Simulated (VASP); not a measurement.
# IrAuO2 (R-3m) in VASP: further runs

The runs below take IrAuO2 through single point, relaxation of cell and atoms, with PBEsol.

Program: VASP 6.6.1. These are calculated values, not measurements. Logs are shortened: lines on timing, memory, paths and dates and some standing lists are left out, and cuts for length are marked.

## 1. The cell of the first run

The structure is trigonal, space group R-3m (No. 166). The conventional cell has a = 3.148 Å, b = 3.148 Å, c = 18.078 Å, α = 90.00°, β = 90.00°, γ = 120.00°. Au (site symmetry -3m) has 2 O at 2.07 Å within 2.7 Å. Ir (site symmetry -3m) has 6 O at 2.05 Å within 2.7 Å. O (site symmetry 3m) has 3 Ir at 2.05 Å and 1 Au at 2.07 Å and 3 O at 2.62 Å within 2.7 Å.

## 2. Single point, PBEsol

The input, INCAR:

```
SYSTEM = IrAuO2
ALGO = Normal
EDIFF = 1E-6
ENCUT = 520
GGA = PS
ISIF = 2
ISMEAR = 0
LASPH = .True.
LCHARG = .False.
LREAL = .False.
LWAVE = .False.
NBANDS = 24
NELM = 100
PREC = Accurate
SIGMA = 0.05
```

The input, KPOINTS:

```
k-points
0
Gamma
  10 10 10
  0 0 0
```

The input, POSCAR:

```
IrAuO2
1.0
    1.5740680596      0.9087886179      6.0259156747
   -1.5740680596      0.9087886179      6.0259156747
    0.0000000000     -1.8175772358      6.0259156747
Au Ir O
1 1 2
Direct
    0.0000000000      0.0000000000      0.0000000000
    0.5000000000      0.5000000000      0.5000000000
    0.1145709805      0.1145709805      0.1145709805
    0.8854290195      0.8854290195      0.8854290195
```

Potentials or basis: VASP PAW PBE potentials, release 64 (Au, Ir, O).

Command:

```console
cat potpaw_PBE.64/Au/POTCAR potpaw_PBE.64/Ir/POTCAR potpaw_PBE.64/O/POTCAR > POTCAR
mpirun -np 1 vasp_std > vasp.out
```

OUTCAR:

```text
SYSTEM = IrAuO2
   EDIFF = 1E-6
   ENCUT = 520
   GGA = PS
   ISIF = 2
   ISMEAR = 0
   LASPH = .True.
   LREAL = .False.
   NELM = 100
   PREC = Accurate

 ion  position               nearest neighbor table
   1  0.000  0.000  0.000-   3 2.07   4 2.07
   2  0.500  0.500  0.500-   3 2.05   4 2.05   3 2.05   3 2.05   4 2.05   4 2.05
   3  0.115  0.115  0.115-   2 2.05   2 2.05   2 2.05   1 2.07
   4  0.885  0.885  0.885-   2 2.05   2 2.05   2 2.05   1 2.07

  LATTYP: Found a trigonal (rhomboedric) cell.
 ALAT       =     6.2940644044
 COS(alpha) =     0.8749122895

  Lattice vectors:

 A1 = (   1.5740680596,   0.9087886179,   6.0259156747)
 A2 = (  -1.5740680596,   0.9087886179,   6.0259156747)
 A3 = (   0.0000000000,  -1.8175772358,   6.0259156747)

Analysis of symmetry for initial positions (statically):
=====================================================================
 Subroutine PRICEL returns:
 Original cell was already a primitive cell.

 Routine SETGRP: Setting up the symmetry group for a
 trigonal (rhombohedral) supercell.

 Subroutine GETGRP returns: Found 12 space group operations
 (whereof 12 operations were pure point group operations)
 out of a pool of 12 trial point group operations.

The static configuration has the point symmetry D_3d.

Analysis of symmetry for dynamics (positions and initial velocities):
=====================================================================
 Subroutine PRICEL returns:
 Original cell was already a primitive cell.

 Routine SETGRP: Setting up the symmetry group for a
 trigonal (rhombohedral) supercell.

 Subroutine GETGRP returns: Found 12 space group operations
 (whereof 12 operations were pure point group operations)
 out of a pool of 12 trial point group operations.

The dynamic configuration has the point symmetry D_3d.

 Subroutine INISYM returns: Found 12 space group operations
 (whereof 12 operations are pure point group operations),
 and found     1 'primitive' translations

----------------------------------------------------------------------------------------

                                     Primitive cell

  volume of cell :      51.7203

  direct lattice vectors                    reciprocal lattice vectors
     1.574068060  0.908788618  6.025915675     0.317648273  0.183394316  0.055316628
    -1.574068060  0.908788618  6.025915675    -0.317648273  0.183394316  0.055316628
     0.000000000 -1.817577236  6.025915675     0.000000000 -0.366788631  0.055316628

  length of vectors
     6.294064404  6.294064404  6.294064404     0.370936422  0.370936422  0.370936422

  position of ions in fractional coordinates (direct lattice)
     0.000000000  0.000000000  0.000000000
     0.500000000  0.500000000  0.500000000
     0.114570980  0.114570980  0.114570980
     0.885429020  0.885429020  0.885429020

  ion indices of the primitive-cell ions
   primitive index   ion index
                 1           1
                 2           2
                 3           3
                 4           4

----------------------------------------------------------------------------------------

 KPOINTS: k-points

Automatic generation of k-mesh.
 Grid dimensions read from file:
 generate k-points for:   10   10   10

 Generating k-lattice:

  Cartesian coordinates                     Fractional coordinates (reciprocal lattice)
     0.031764827  0.018339432  0.005531663     0.100000000  0.000000000  0.000000000
    -0.031764827  0.018339432  0.005531663     0.000000000  0.100000000  0.000000000
     0.000000000 -0.036678863  0.005531663     0.000000000  0.000000000  0.100000000

  Length of vectors
     0.037093642  0.037093642  0.037093642

  Shift w.r.t. Gamma in fractional coordinates (k-lattice)
     0.000000000  0.000000000  0.000000000

 Subroutine IBZKPT returns following result:
 ===========================================

 Found    116 irreducible k-points:

 Following reciprocal coordinates:
            Coordinates               Weight
  0.000000  0.000000  0.000000      1.000000
  0.100000  0.000000  0.000000      6.000000
  0.200000  0.000000  0.000000      6.000000
  0.300000  0.000000  0.000000      6.000000
  0.400000  0.000000  0.000000      6.000000
  0.500000  0.000000  0.000000      3.000000
[... 16 lines left out ...]
  0.300000  0.300000  0.000000      6.000000
  0.400000  0.300000 -0.000000     12.000000
 [... further k-points ...]
   k-points           NKPTS =    116   k-points in BZ     NKDIM =    116   number of bands    NBANDS=     24
   number of dos      NEDOS =    301   number of ions     NIONS =      4
   total plane-waves  NPLWV = 110592
   dimension x,y,z NGX =    48 NGY =   48 NGZ =   48
   dimension x,y,z NGXF=    96 NGYF=   96 NGZF=   96
   ions per type =               1   1   2
   NGX,Y,Z   is equivalent  to a cutoff of  12.68, 12.68, 12.68 a.u.
   NGXF,Y,Z  is equivalent  to a cutoff of  25.36, 25.36, 25.36 a.u.
 SYSTEM =  IrAuO2
   PREC   = accura    normal or accurate (medium, high low for compatibility)
   ISTART =      0    job   : 0-new  1-cont  2-samecut
   ICHARG =      2    charge: 1-file 2-atom 10-const
   ISPIN  =      1    spin polarized calculation?
   LNONCOLLINEAR =      F non collinear calculations
   LSORBIT =      F    spin-orbit coupling
   LASPH  =      T    aspherical Exc in radial PAW
   ENCUT  =  520.0 eV  38.22 Ry    6.18 a.u.  11.70 11.70 11.70*2*pi/ulx,y,z
   NELM   =    100;   NELMIN=  2; NELMDL= -5     # of ELM steps
   EDIFF  = 0.1E-05   stopping-criterion for ELM
   LREAL  =      F    real-space projection
   EDIFFG = 0.1E-04   stopping-criterion for IOM
   NSW    =      0    number of steps for IOM
   IBRION =     -1    ionic relax: 0-MD 1-quasi-New 2-CG
   NFREE  =      0    steps in history (QN), initial steepest desc. (CG)
   ISIF   =      2    stress and relaxation
   ISYM   =      2    0-nonsym 1-usesym 2-fastsym
   POTIM  = 0.5000    time-step for ionic-motion
   TEBEG  =    0.0;   TEEND  =   0.0 temperature during run
   PSTRESS=    0.0 pullay stress
   NELECT =      32.0000    total number of electrons
   NUPDOWN=      -1.0000    fix difference up-down
   EMIN   =  10.00;   EMAX   =-10.00  energy-range for DOS
   EFERMI =   0.00;   METHOD = LEGACY
   ISMEAR =     0;   SIGMA  =   0.05  broadening in eV -4-tet -1-fermi 0-gaus
   EFERMI_NEDOS =   21; number of points for ismear=-14 and -15
   IALGO  =     38    algorithm
   IMIX   =      4    mixing-type and parameters
     AMIX     =   0.40;   BMIX     =  1.00
     AMIX_MAG =   1.60;   BMIX_MAG =  1.00
  volume/ion in A,a.u.               =      12.93        87.26
  Fermi-wavevector in a.u.,A,eV,Ry     =   1.394991  2.636150 26.476918  1.945999
  Thomas-Fermi vector in A             =   2.518486
   LORBIT       =      0    0 simple, 1 ext, 2 COOP (PROOUT), +10 PAW based schemes
   GGA     = PS    functional components
   LHFCALC =     F    Hartree Fock is set to
   AEXX    =    0.0000 exact exchange contribution
   IVDW    =     0    specifies the selected vdW correction
   LEPSILON=     F    determine dielectric tensor
   LRPA    =     F    only Hartree local field effects (RPA)
 non-spin polarized calculation
 Gauss-broadening in eV      SIGMA  =   0.05
  energy-cutoff  :      520.00
  volume of cell :       51.72
 maximum number of plane-waves:      1415
   NGX = 23   NGY = 23   NGZ = 23

 number of electron      32.0000002 magnetization

 Free energy of the ion-electron system (eV)
  ---------------------------------------------------
  ext. energy  EPLUGINS =         0.00000000
  ---------------------------------------------------
  free energy    TOTEN  =       -25.32315983 eV

  energy without entropy =      -25.32315983  energy(sigma->0) =      -25.32315983

 E-fermi :   6.8214     XC(G=0): -12.1261

 val. band max:        6.6021344412   @ k =  -0.2000   0.5000   0.2000
 cond. band min:       7.3064681668   @ k =   0.4000   0.4000   0.0000
 fundamental gap:      0.7043337257
 Fermi energy:         6.8214168335

 k-point     1 :       0.0000    0.0000    0.0000
  band No.  band energies     occupation
      1     -14.8398      2.00000
      2     -12.9172      2.00000
      3      -2.9553      2.00000
      4      -1.6866      2.00000
      5      -1.6866      2.00000
      6       0.7551      2.00000
[... 16 lines left out ...]
     23      21.1775      0.00000
     24      21.4782      0.00000

 k-point     2 :       0.1000    0.0000    0.0000
  band No.  band energies     occupation
      1     -14.7327      2.00000
      2     -12.9785      2.00000
      3      -2.8301      2.00000
      4      -1.6992      2.00000
      5      -1.5756      2.00000
      6       0.8572      2.00000
[... 16 lines left out ...]
     23      20.4341      0.00000
     24      20.7741      0.00000

 k-point     3 :       0.2000    0.0000    0.0000
  band No.  band energies     occupation
      1     -14.4447      2.00000
      2     -13.1343      2.00000
      3      -2.4974      2.00000
      4      -1.6806      2.00000
      5      -1.2811      2.00000
      6       0.4561      2.00000
[... 16 lines left out ...]
     23      18.6831      0.00000
     24      18.8710      0.00000

 k-point     4 :       0.3000    0.0000    0.0000
  band No.  band energies     occupation
      1     -14.0746      2.00000
      2     -13.3137      2.00000
      3      -2.1291      2.00000
      4      -1.6065      2.00000
      5      -0.9191      2.00000
      6      -0.2683      2.00000
[... 16 lines left out ...]
     23      17.4829      0.00000
     24      19.7735      0.00000

 k-point     5 :       0.4000    0.0000    0.0000
  band No.  band energies     occupation
      1     -13.7858      2.00000
      2     -13.4232      2.00000
      3      -2.1703      2.00000
      4      -1.4206      2.00000
      5      -0.6504      2.00000
      6      -0.2773      2.00000
[... 451 lines left out ...]
 k-point    22 :      -0.2000    0.2000    0.0000
  band No.  band energies     occupation
      1     -13.9227      2.00000
      2     -13.3604      2.00000
      3      -2.0367      2.00000
      4      -1.3964      2.00000
      5      -1.0217      2.00000
      6      -0.2229      2.00000
[... 16 lines left out ...]
     23      16.1473      0.00000
     24      17.3876      0.00000

 k-point    23 :       0.3000    0.3000    0.0000
  band No.  band energies     occupation
      1     -14.0861      2.00000
      2     -13.3005      2.00000
      3      -2.4521      2.00000
      4      -1.0394      2.00000
      5      -0.9767      2.00000
      6      -0.4401      2.00000
[... 16 lines left out ...]
     23      17.7111      0.00000
     24      19.5843      0.00000

 k-point    24 :       0.4000    0.3000   -0.0000
  band No.  band energies     occupation
      1     -13.9069      2.00000
      2     -13.3547      2.00000
      3      -2.3985      2.00000
      4      -0.9984      2.00000
      5      -0.7069      2.00000
      6      -0.5927      2.00000
[... 16 lines left out ...]
     23      17.4815      0.00000
     24      17.6244      0.00000

 [... further k-points ...]
[... 5 lines left out ...]
  --------------------------------------------------------------------------------------
  -------------------------------------------------------------------------------------
  Total        0.5146796      0.5146796      0.2792260      0.0000000      0.0000000     -0.0000000
  in kB       15.9436169     15.9436169      8.6497939      0.0000000      0.0000000     -0.0000000
  external PRESSURE =      13.5123426 kB  Pullay stress =       0.0000000 kB

 VOLUME and BASIS-vectors are now :
 -----------------------------------------------------------------------------
  energy-cutoff  :      520.00
  volume of cell :       51.72
      direct lattice vectors                 reciprocal lattice vectors
     1.574068060  0.908788618  6.025915675     0.317648273  0.183394316  0.055316628
    -1.574068060  0.908788618  6.025915675    -0.317648273  0.183394316  0.055316628
     0.000000000 -1.817577236  6.025915675     0.000000000 -0.366788631  0.055316628

 POSITION                                       TOTAL-FORCE (eV/Angst)
 -----------------------------------------------------------------------------------
      0.00000      0.00000      0.00000         0.000000     -0.000000      0.000000
      0.00000      0.00000      9.03887         0.000000      0.000000      0.000000
      0.00000      0.00000      2.07119         0.000000     -0.000000     -0.149194
      0.00000      0.00000     16.00656         0.000000      0.000000      0.149194
 -----------------------------------------------------------------------------------
    total drift:                               -0.000000      0.000000     -0.000000

  FREE ENERGIE OF THE ION-ELECTRON SYSTEM (eV)
  ---------------------------------------------------
  free  energy   TOTEN  =       -25.3231598264 eV

  energy  without entropy=      -25.3231598264  energy(sigma->0) =      -25.32315983
```

It took 4.6 min on 1 thread of Intel Xeon Platinum 8488C (Sapphire Rapids), shared host; peak memory 0.42 GiB.

Results:

```yaml
Free_energy: -25.3232 eV
Pressure: 1.4 GPa
Largest_force: 0.149 eV/Å
Band_gap_on_the_k_mesh: 0.70 eV (least direct gap 1.18 eV)
```

Forces in eV/Å, atoms in the order of the input:
```
Au   0.000  0.000  0.000
Ir   0.000  0.000  0.000
O    0.000  0.000 -0.149
O    0.000  0.000  0.149
```

Stress tensor (GPa, compression positive):
```
1.59 0.00 0.00
0.00 1.59 0.00
0.00 0.00 0.86
```

Caveat: the PAW data sets were made with another functional, which shifts forces and pressure a little; spin-orbit coupling is left out, which moves the levels of the heavy elements. A k mesh can miss the band edges.

## 3. Relaxation of cell and atoms, PBEsol

This run uses another cell than the first one, of 18.61 Å³/atom.

The input, INCAR:

```
SYSTEM = IrAuO2
PREC = Accurate
ENCUT = 600
EDIFF = 1E-6
ISMEAR = 0
SIGMA = 0.05
LREAL = .False.
LASPH = .True.
NELM = 100
ALGO = Normal
ISIF = 3
LWAVE = .False.
LCHARG = .False.
GGA = PS
IBRION = 2
NSW = 80
EDIFFG = -0.01
```

The input, KPOINTS:

```
Automatic mesh
0
Gamma
  10 10 10
  0 0 0
```

The input, POSCAR:

```
IrAuO2
1.0
    1.7854019984      1.0308023244      6.7409237168
   -1.7854019984      1.0308023244      6.7409237168
    0.0000000000     -2.0616046488      6.7409237168
Au Ir O
1 1 2
Direct
    0.0000000000      0.0000000000      0.0000000000
    0.5000000000      0.5000000000      0.5000000000
    0.1066000000      0.1066000000      0.1066000000
    0.8934000000      0.8934000000      0.8934000000
```

Potentials or basis: VASP PAW PBE potentials, release 64 (Au, Ir, O).

Command:

```console
cat potpaw_PBE.64/Au/POTCAR potpaw_PBE.64/Ir/POTCAR potpaw_PBE.64/O/POTCAR > POTCAR
mpirun -np 1 vasp_std > vasp.out
```

It took 60 min on 1 thread of Intel Xeon Platinum 8488C (Sapphire Rapids), shared host; peak memory 0.66 GiB.

The run converged. Its results:

| Item | Value |
| --- | --- |
| Free energy | -25.3582 eV |
| Relaxed volume | 13.00 Å³/atom |
| Relaxed cell | a = 6.297 Å, b = 6.297 Å, c = 6.297 Å, α = 29.03°, β = 29.03°, γ = 29.03° |
| Space group after relaxing (to 0.1 Å) | R-3m (No. 166) |
| Energy gained by relaxing | 899.8 meV/atom |
| Ionic steps | 14 |
| Pressure after relaxing | 0.0 GPa |
| Largest force after relaxing | 0.005 eV/Å |
| Band gap on the k mesh | 0.70 eV (least direct gap 1.18 eV) |

Forces on the atoms (eV/Å):
```
Au   0.000  0.000  0.000
Ir   0.000  0.000  0.000
O    0.000  0.000 -0.005
O    0.000  0.000  0.005
```

Step by step:
| step | energy change (eV) | largest force (eV/Å) | pressure (GPa) | volume (Å³) |
| --- | --- | --- | --- | --- |
| 1 | 0.0000 | 1.8923 | -30.60 | 74.44 |
| 2 | -1.4949 | 2.9670 | 75.33 | 42.32 |
| 3 | -3.2830 | 2.7965 | -1.41 | 52.48 |
| 4 | -3.2902 | 2.8182 | 1.12 | 51.86 |
| 5 | -3.3175 | 1.8202 | 17.94 | 49.15 |
| 6 | -3.5695 | 0.2147 | 5.88 | 50.52 |
| 7 | -3.5705 | 0.2431 | -5.67 | 53.39 |
| 8 | -3.5962 | 0.2140 | -0.29 | 51.94 |
| 9 | -3.5982 | 0.0410 | 0.02 | 51.93 |
| 10 | -3.5983 | 0.0090 | 0.09 | 51.93 |
| 11 | -3.5987 | 0.0072 | -0.01 | 51.97 |
| 12 | -3.5990 | 0.0020 | -0.22 | 52.05 |
| 13 | -3.5989 | 0.0145 | 0.30 | 51.93 |
| 14 | -3.5990 | 0.0048 | 0.01 | 52.00 |

Final structure:
```xyz
4
Lattice="1.5781 0.9111 6.0275 -1.5781 0.9111 6.0275 0.0000 -1.8222 6.0275" Properties=species:S:1:pos:R:3 pbc="T T T"
Au    0.0000    0.0000    0.0000
Ir    0.0000    0.0000    9.0413
O     0.0000    0.0000    2.0674
O     0.0000    0.0000   16.0151
```

Levels at points of the mesh, in eV from the valence-band top:
```tsv
k point	band 13	band 14	band 15	band 16	band 17	band 18	band 19	band 20
(0.00, 0.00, 0.00)	-2.94	-1.86	-1.86	-1.00	0.90	3.44	3.44	4.59
(0.50, 0.00, 0.00)	-1.78	-0.97	-0.93	-0.65	2.11	2.39	2.98	4.17
(0.50, 0.50, 0.00)	-1.88	-1.00	-0.91	-0.27	1.78	2.03	3.21	5.03
(0.50, 0.50, 0.50)	-2.09	-1.95	-1.95	-0.45	2.27	3.10	3.16	3.16
```

Caveat: the volume moved by over 15 % at a fixed basis, so the end points are rough; the PAW data sets were made with another functional, which shifts forces and pressure a little; spin-orbit coupling is left out, which moves the levels of the heavy elements.
